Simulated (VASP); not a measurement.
# LiFe2S4 (a cell with a defect) in VASP: density of states with PBE

Aim: the density of states of LiFe2S4 (a cell with a defect) with PBE.

Everything below comes from runs of VASP 6.6.1. Logs are shortened: lines on timing, memory, paths and dates and some standing lists are left out, and cuts for length are marked.

## (1) The cell of the first run

The cell holds a defect, 7 atoms: a = 5.702 Å, b = 3.384 Å, c = 6.882 Å, α = 104.40°, β = 65.07°, γ = 90.46°.

## (2) Density of states, PBE, collinear spin, antiferromagnetic start

POSCAR

```
LiFe2S4
1.0
    4.9492800000      2.8305180000      0.0174730000
   -1.7038920000      2.9242780000      0.0010320000
    3.3415130000     -0.0360990000      6.0167260000
S Li Fe
4 1 2
Direct
    0.0460100000      0.6180910000      0.2395740000
    0.5479860000      0.1084370000      0.2303140000
    0.4553440000      0.8874550000      0.7637260000
    0.9558500000      0.3885410000      0.7615270000
    0.2367360000      0.7662990000      0.5101240000
    0.0106820000      0.0041760000      0.9891390000
    0.4913540000      0.4982370000      0.0127360000
```

INCAR.step1

```
ALGO = Normal
EDIFF = 1E-7
ENCUT = 520
GGA = PE
ISIF = 2
ISMEAR = 0
ISPIN = 2
LASPH = T
LCHARG = T
LMAXMIX = 4
LREAL = F
LWAVE = F
MAGMOM = 0 0 0 0 0 4 -4
NBANDS = 34
NELM = 150
PREC = Accurate
SIGMA = 0.0509
```

KPOINTS.step1

```
Automatic mesh
0
Gamma
  4 6 3
  0.5 0 0
```

INCAR.step2

```
ALGO = Normal
EDIFF = 1E-7
ENCUT = 520
GGA = PE
ICHARG = 11
ISIF = 2
ISMEAR = -5
ISPIN = 2
LASPH = T
LCHARG = F
LMAXMIX = 4
LORBIT = 11
LREAL = F
LWAVE = F
MAGMOM = 0 0 0 0 0 4 -4
NEDOS = 1001
NELM = 150
PREC = Accurate
SIGMA = 0.0509
```

KPOINTS.step2

```
k-points
0
Gamma
  6 9 5
```

Potentials or basis: VASP PAW PBE potentials, release 64 (S, Li_sv, Fe).

Launch:

```sh
cat potpaw_PBE.64/S/POTCAR potpaw_PBE.64/Li_sv/POTCAR potpaw_PBE.64/Fe/POTCAR > POTCAR
cp INCAR.step1 INCAR
cp KPOINTS.step1 KPOINTS
mpirun -np 1 vasp_std > vasp.out
cp INCAR.step2 INCAR
cp KPOINTS.step2 KPOINTS
mpirun -np 1 vasp_std > vasp.out
```

OUTCAR:

```text
EDIFF = 1E-7
   ENCUT = 520
   GGA = PE
   ICHARG = 11
   ISIF = 2
   ISMEAR = -5
   ISPIN = 2
   LASPH = T
   LORBIT = 11
   LREAL = F
   NELM = 150
   PREC = Accurate

 ion  position               nearest neighbor table
   1  0.046  0.618  0.240-   7 2.33   6 2.42   5 2.48   6 2.48
   2  0.548  0.108  0.230-   7 2.34   7 2.34   6 2.42   5 2.53   5 2.62
   3  0.455  0.887  0.764-   6 2.32   7 2.40   7 2.48   5 2.50
   4  0.956  0.389  0.762-   6 2.38   6 2.38   5 2.43   5 2.43   7 2.44
   5  0.237  0.766  0.510-   4 2.43   4 2.43   1 2.48   3 2.50   2 2.53   2 2.62
   6  0.011  0.004  0.989-   3 2.32   4 2.38   4 2.38   1 2.42   2 2.42   1 2.48
   7  0.491  0.498  0.013-   1 2.33   2 2.34   2 2.34   3 2.40   4 2.44   3 2.48

  LATTYP: Found a triclinic cell.
 ALAT       =    10.6072981190
 B/A-ratio  =     0.5375106546
 C/A-ratio  =     1.1329055988
 COS(alpha) =     0.0061118901
 COS(beta)  =     0.5714770512
 COS(gamma) =     0.8084400130

  Lattice vectors:

 A1 = (  -6.5869010000,  -5.7186970000,  -6.0352310000)
 A2 = (  -4.9492800000,  -2.8305180000,  -0.0174730000)
 A3 = (  -0.0298540000,  -0.0215620000, -12.0170110000)

Analysis of symmetry for initial positions (statically):
=====================================================================
 Subroutine PRICEL returns:
 Original cell was already a primitive cell.

 Routine SETGRP: Setting up the symmetry group for a
 triclinic supercell.

 Subroutine GETGRP returns: Found  1 space group operations
 (whereof  1 operations were pure point group operations)
 out of a pool of  2 trial point group operations.

The static configuration has the point symmetry C_1 .

Analysis of symmetry for dynamics (positions and initial velocities):
=====================================================================
 Subroutine PRICEL returns:
 Original cell was already a primitive cell.

 Routine SETGRP: Setting up the symmetry group for a
 triclinic supercell.

 Subroutine GETGRP returns: Found  1 space group operations
 (whereof  1 operations were pure point group operations)
 out of a pool of  2 trial point group operations.

The dynamic configuration has the point symmetry C_1 .

Analysis of structural, dynamic, and magnetic symmetry:
=====================================================================
 Subroutine PRICEL returns:
 Original cell was already a primitive cell.

 Routine SETGRP: Setting up the symmetry group for a
 triclinic supercell.

 Subroutine GETGRP returns: Found  1 space group operations
 (whereof  1 operations were pure point group operations)
 out of a pool of  2 trial point group operations.

The overall configuration has the point symmetry C_1 .

 Subroutine INISYM returns: Found  1 space group operations
 (whereof  1 operations are pure point group operations),
 and found     1 'primitive' translations

----------------------------------------------------------------------------------------

                                     Primitive cell

  volume of cell :     115.9388

  direct lattice vectors                    reciprocal lattice vectors
     4.949280000  2.830518000  0.017473000     0.151757753  0.088454399 -0.083751095
    -1.703892000  2.924278000  0.001032000    -0.146897132  0.256342718  0.083120354
     3.341513000 -0.036099000  6.016726000    -0.000415519 -0.000300846  0.166432309

  length of vectors
     5.701535756  3.384472017  6.882441720     0.194599184  0.306919126  0.166433100

  position of ions in fractional coordinates (direct lattice)
     0.046010000  0.618091000  0.239574000
     0.547986000  0.108437000  0.230314000
     0.455344000  0.887455000  0.763726000
     0.955850000  0.388541000  0.761527000
     0.236736000  0.766299000  0.510124000
     0.010682000  0.004176000  0.989139000
     0.491354000  0.498237000  0.012736000

[... 32 lines left out ...]

 Subroutine IBZKPT returns following result:
 ===========================================

 Found    136 irreducible k-points:

 Following reciprocal coordinates:
            Coordinates               Weight
  0.000000  0.000000  0.000000      1.000000
  0.166667 -0.000000 -0.000000      2.000000
  0.333333  0.000000  0.000000      2.000000
  0.500000 -0.000000  0.000000      1.000000
 -0.000000  0.111111  0.000000      2.000000
  0.166667  0.111111 -0.000000      2.000000
[... 16 lines left out ...]
 -0.000000  0.444444  0.000000      2.000000
  0.166667  0.444444  0.000000      2.000000
 [... further k-points ...]
   k-points           NKPTS =    136   k-points in BZ     NKDIM =    136   number of bands    NBANDS=     25
   number of dos      NEDOS =   1001   number of ions     NIONS =      7
   total plane-waves  NPLWV =  63504
   dimension x,y,z NGX =    42 NGY =   28 NGZ =   54
   dimension x,y,z NGXF=    84 NGYF=   56 NGZF=  108
   ions per type =               4   1   2
   NGX,Y,Z   is equivalent  to a cutoff of  12.25, 13.75, 13.04 a.u.
   NGXF,Y,Z  is equivalent  to a cutoff of  24.49, 27.51, 26.09 a.u.
 SYSTEM =  unknown system
   PREC   = accura    normal or accurate (medium, high low for compatibility)
   ISTART =      0    job   : 0-new  1-cont  2-samecut
   ICHARG =     11    charge: 1-file 2-atom 10-const
   ISPIN  =      2    spin polarized calculation?
   LNONCOLLINEAR =      F non collinear calculations
   LSORBIT =      F    spin-orbit coupling
   LASPH  =      T    aspherical Exc in radial PAW
   ENCUT  =  520.0 eV  38.22 Ry    6.18 a.u.  10.60  6.29 12.80*2*pi/ulx,y,z
   NELM   =    150;   NELMIN=  2; NELMDL=  0     # of ELM steps
   EDIFF  = 0.1E-06   stopping-criterion for ELM
   LREAL  =      F    real-space projection
   EDIFFG = 0.1E-05   stopping-criterion for IOM
   NSW    =      0    number of steps for IOM
   IBRION =     -1    ionic relax: 0-MD 1-quasi-New 2-CG
   NFREE  =      0    steps in history (QN), initial steepest desc. (CG)
   ISIF   =      2    stress and relaxation
   ISYM   =      2    0-nonsym 1-usesym 2-fastsym
   POTIM  = 0.5000    time-step for ionic-motion
   TEBEG  =    0.0;   TEEND  =   0.0 temperature during run
   PSTRESS=    0.0 pullay stress
   NELECT =      43.0000    total number of electrons
   NUPDOWN=      -1.0000    fix difference up-down
   EMIN   =  10.00;   EMAX   =-10.00  energy-range for DOS
   EFERMI =   0.00;   METHOD = LEGACY
   ISMEAR =    -5;   SIGMA  =   0.05  broadening in eV -4-tet -1-fermi 0-gaus
   EFERMI_NEDOS =   21; number of points for ismear=-14 and -15
   IALGO  =     38    algorithm
   IMIX   =      4    mixing-type and parameters
     AMIX     =   0.40;   BMIX     =  1.00
     AMIX_MAG =   1.60;   BMIX_MAG =  1.00
  volume/ion in A,a.u.               =      16.56       111.77
  Fermi-wavevector in a.u.,A,eV,Ry     =   1.176219  2.222731 18.823524  1.383490
  Thomas-Fermi vector in A             =   2.312586
   LORBIT       =     11    0 simple, 1 ext, 2 COOP (PROOUT), +10 PAW based schemes
   GGA     = PE    functional components
   LHFCALC =     F    Hartree Fock is set to
   AEXX    =    0.0000 exact exchange contribution
   IVDW    =     0    specifies the selected vdW correction
   LEPSILON=     F    determine dielectric tensor
   LRPA    =     F    only Hartree local field effects (RPA)
 spin polarized calculation
 Fermi weights with tetrahedron method with Bloechl corrections
  energy-cutoff  :      520.00
  volume of cell :      115.94
 maximum number of plane-waves:      3141

 number of electron      42.9999999 magnetization       0.2233846

 Free energy of the ion-electron system (eV)
  ---------------------------------------------------
  ext. energy  EPLUGINS =         0.00000000
  ---------------------------------------------------
  free energy    TOTEN  =       -37.96624488 eV

  energy without entropy =      -37.96624488  energy(sigma->0) =      -37.96624488

 E-fermi :   4.6703     XC(G=0): -10.1590

 val. band max:        4.7031000073   @ k =   0.3333   0.0000   0.0000
 cond. band min:       4.6435043660   @ k =   0.5000  -0.0000   0.0000
 fundamental gap:     -0.0595956414
 Fermi energy:         4.6702728376

 spin component 1

 k-point     1 :       0.0000    0.0000    0.0000
  band No.  band energies     occupation
      1     -40.9971      1.00000
      2      -9.6805      1.00000
      3      -8.2829      1.00000
      4      -7.7108      1.00000
      5      -7.6436      1.00000
      6      -1.4263      1.00000
[... 661 lines left out ...]
     24       4.9640      0.00000
     25       5.3326      0.00000

 [... further k-points ...]

 spin component 2

 k-point     1 :       0.0000    0.0000    0.0000
  band No.  band energies     occupation
      1     -40.9951      1.00000
      2      -9.6761      1.00000
      3      -8.2773      1.00000
      4      -7.7089      1.00000
      5      -7.6366      1.00000
      6      -1.4245      1.00000
[... 661 lines left out ...]
     24       5.0296      0.00000
     25       5.4340      0.00000

 [... further k-points ...]
[... 5 lines left out ...]
  --------------------------------------------------------------------------------------
  -------------------------------------------------------------------------------------
  Total       -2.1020690     -3.0673789     -6.7994033      1.2833875      0.4327507      0.5610620
  in kB      -29.0488283    -42.3886014    -93.9620449     17.7353380      5.9802514      7.7534056
  external PRESSURE =     -55.1331582 kB  Pullay stress =       0.0000000 kB

 VOLUME and BASIS-vectors are now :
 -----------------------------------------------------------------------------
  energy-cutoff  :      520.00
  volume of cell :      115.94
      direct lattice vectors                 reciprocal lattice vectors
     4.949280000  2.830518000  0.017473000     0.151757753  0.088454399 -0.083751095
    -1.703892000  2.924278000  0.001032000    -0.146897132  0.256342718  0.083120354
     3.341513000 -0.036099000  6.016726000    -0.000415519 -0.000300846  0.166432309

 POSITION                                       TOTAL-FORCE (eV/Angst)
 -----------------------------------------------------------------------------------
     -0.02490      1.92905      1.44289        -0.068926     -0.018747     -1.736479
      3.29697      1.85987      1.39542         0.273773      0.247255     -1.150138
      3.29350      3.85645      4.60400         0.209977      0.040345      1.657597
      6.61339      3.81426      4.59900        -0.406333     -0.243497      1.406189
      1.57057      2.89254      3.07420         0.105288      0.012892     -0.177333
      3.35097      0.00674      5.95157         0.236687      0.027670      0.531704
      1.62546      2.84731      0.08573        -0.350466     -0.065918     -0.531540
 -----------------------------------------------------------------------------------
    total drift:                               -0.001515      0.002348     -0.023020

  FREE ENERGIE OF THE ION-ELECTRON SYSTEM (eV)
  ---------------------------------------------------
  free  energy   TOTEN  =       -37.9662448761 eV

  energy  without entropy=      -37.9662448761  energy(sigma->0) =      -37.96624488

 total charge

# of ion       s       p       d       tot
------------------------------------------
    1        1.361   2.287   0.000   3.648
    2        1.349   2.329   0.000   3.678
    3        1.360   2.290   0.000   3.650
    4        1.348   2.341   0.000   3.689
    5        2.017   0.055   0.000   2.072
    6        0.367   0.463   6.114   6.944
    7        0.373   0.473   6.203   7.048
--------------------------------------------------
tot          8.175  10.238  12.317  30.731

 magnetization (x)

# of ion       s       p       d       tot
------------------------------------------
    1        0.003   0.008   0.000   0.011
    2        0.000   0.003   0.000   0.004
    3       -0.001   0.005   0.000   0.004
    4        0.002   0.018   0.000   0.020
    5        0.001   0.001   0.000   0.001
    6        0.015   0.011   2.191   2.218
    7       -0.014  -0.009  -1.883  -1.906
--------------------------------------------------
tot          0.006   0.037   0.308   0.351
```

Run time: 20 min. Hardware: 1 thread of Intel Xeon Platinum 8488C (Sapphire Rapids), shared host; peak memory 0.7 GiB.

Results:

| Item | Value |
| --- | --- |
| Net moment | 0.22 μB per cell |
| Site moments | S +0.01, +0.00, +0.02; Li +0.00; Fe +2.22, -1.91 μB |
| Valence electrons inside the program's atomic spheres | S 3.65, 3.68, 3.69; Li 2.07; Fe 6.94, 7.05 |

Caveat: the cutoff is under 1.25 times the usual one of these potentials, so pressure, stress and relaxed cells hold a basis-set (Pulay) error; tetrahedron occupations give inexact forces and stress in metals.
